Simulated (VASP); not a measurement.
Here is a VASP 6.6.1 calculation.

The input INCAR:

```
SYSTEM = Cs
PREC     = Accurate       ! precision mode
ENCUT    = 500            ! plane-wave cutoff, eV
EDIFF    = 1E-7           ! SCF threshold, eV
ISMEAR   = 0              ! smearing method
SIGMA    = 0.1            ! smearing width, eV
LREAL    = .False.        ! projectors in reciprocal space
LASPH    = .True.         ! aspherical terms in the spheres
NELM     = 120            ! most SCF steps
ALGO     = Normal         ! electronic algorithm
ISIF     = 3              ! what is computed and relaxed
LWAVE    = .False.        ! write WAVECAR
LCHARG   = .False.        ! write CHGCAR
GGA      = PS             ! functional
IBRION   = 2              ! ionic algorithm
NSW      = 70             ! ionic steps
EDIFFG   = -0.004         ! ionic threshold
PSTRESS  = 40.0         
GGA_COMPAT= .False.      
NELMIN   = 4
```

File KPOINTS:

```
regular mesh
0
Gamma
  12 12 12
  0 0 0
```

File POSCAR:

```
Cs
1.0
   -2.3269941488      2.3269941488      2.3269941488
    2.3269941488     -2.3269941488      2.3269941488
    2.3269941488      2.3269941488     -2.3269941488
Cs
1
Direct
    0.0000000000      0.0000000000      0.0000000000
```

Potentials or basis: VASP PAW PBE potentials, release 64 (Cs_sv).

The run is started by

```console
$ cat potpaw_PBE.64/Cs_sv/POTCAR > POTCAR
$ mpirun -np 1 vasp_std > vasp.out
```

Problem. Estimate the relaxed cell.

Solution. a = 4.030 Å, b = 4.030 Å, c = 4.030 Å, α = 109.47°, β = 109.47°, γ = 109.47°.

Problem. Predict the band gap on the k mesh.

Solution. Zero (an odd number of electrons rules out a gap without spin polarisation).

Problem. What does it give for the space group after relaxing (to 0.1 Å)?

Solution. Im-3m (No. 229).

Final structure:
```cif
data_structure
_symmetry_space_group_name_H-M 'P 1'
_symmetry_Int_Tables_number 1
_cell_length_a 4.0296
_cell_length_b 4.0296
_cell_length_c 4.0296
_cell_angle_alpha 109.471
_cell_angle_beta 109.471
_cell_angle_gamma 109.471
_cell_volume 50.37
loop_
_atom_site_label
_atom_site_type_symbol
_atom_site_fract_x
_atom_site_fract_y
_atom_site_fract_z
_atom_site_occupancy
Cs1 Cs 0.00000 0.00000 0.00000 1
```

Caveat: the cell is relaxed towards a set pressure, so the run minimises the enthalpy, not the energy; spin-orbit coupling is left out, which moves the levels of the heavy elements.

The PBEsol cell relaxation behind this took 31 s on one MPI rank of Intel Xeon (Emerald Rapids). The host was shared, so the time is rough.
